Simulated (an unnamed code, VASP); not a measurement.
# Pt in VASP and in the unnamed code

INCAR

```
ALGO = Fast
EDIFF = 1E-6
ENCUT = 520
GGA = PE
ISIF = 2
ISMEAR = 0
LASPH = True
LCHARG = False
LREAL = False
LWAVE = False
NBANDS = 39
NELM = 100
PREC = Accurate
SIGMA = 0.15
```

The input KPOINTS:

```
k-points
0
Gamma
  24 24 5
```

Contents of POSCAR:

```
Pt
1.0
    1.9850550545     -1.9850550545      0.0000000000
    1.9850550545      0.0000000000     -1.9850550545
   10.5382964293     10.5382964293     10.5382964293
Pt
6
Direct
    0.6666666667      0.6666666667      0.0627760555
    0.0000000000      0.0000000000      0.6906621873
    0.3333333333      0.3333333333      0.1883532818
    0.6666666667      0.6666666667      0.4395077346
    0.0000000000      0.0000000000      0.3139305082
    0.3333333333      0.3333333333      0.5650849610
```

Input for the unnamed code:

```yaml
crystal:
  lattice:
    - [1.9850550545, -1.9850550545, 0.0]
    - [1.9850550545, 0.0, -1.9850550545]
    - [10.5382964293, 10.5382964293, 10.5382964293]
  atoms:
    - { symbol: Pt, position: [0.6666666667, 0.6666666667, 0.0627760555] }
    - { symbol: Pt, position: [0.0, 0.0, 0.6906621873] }
    - { symbol: Pt, position: [0.3333333333, 0.3333333333, 0.1883532818] }
    - { symbol: Pt, position: [0.6666666667, 0.6666666667, 0.4395077346] }
    - { symbol: Pt, position: [0.0, 0.0, 0.3139305082] }
    - { symbol: Pt, position: [0.3333333333, 0.3333333333, 0.565084961] }
basis:
  ecutwfc: 420
kpoints:
  mp_grid: { grid: [24, 24, 5] }
hamiltonian:
  xc: pbe
scf:
  occupations: { method: gaussian, width: 0.15 }
output:
  forces: true
  stress: true
  eigenvalues: true
```

Alike in both runs: task single point; functional PBE; k mesh 24 × 24 × 5; occupations gaussian, width 0.15 eV; no spin polarisation.

|  | VASP | unnamed code |
| --- | --- | --- |
| version | VASP 6.6.1 | unnamed code |
| potentials or method | VASP PAW PBE potentials, release 64 (Pt) | scalar-relativistic, plane waves, PAW |
| plane-wave cutoff (eV) | 520 | 420 |
| valence electrons in the cell | 60 | 108 |

```csv
,VASP,unnamed code,unnamed code less VASP
gap on the k mesh at the Fermi level (eV),none,none,-
rms of the force components (eV/Å),0.078,0.083,+0.0053
```

Atom by atom the forces differ by 0.008 eV/Å (rms over components). A gap of «none» marks a metal or a gap that the smearing closes. VASP's potentials hold 60 valence electrons a cell and the unnamed code's 108, so a difference there can come from the potentials and not from the codes.

Spin-orbit coupling is off throughout.

Cost of the runs:

- unnamed code: 62 s of wall time on 2 threads of an Arm Neoverse V2, started by `dft run input.yaml --threads 2 --pin off --max-ram 5120MiB --backend cpu --events-out ev --progress --plain --runs-dir out`.

Each time is that of a single run on a shared host, so it is rough. A time includes anything else that the run computed. The unnamed code was a development build. These times show the scale of the cost.
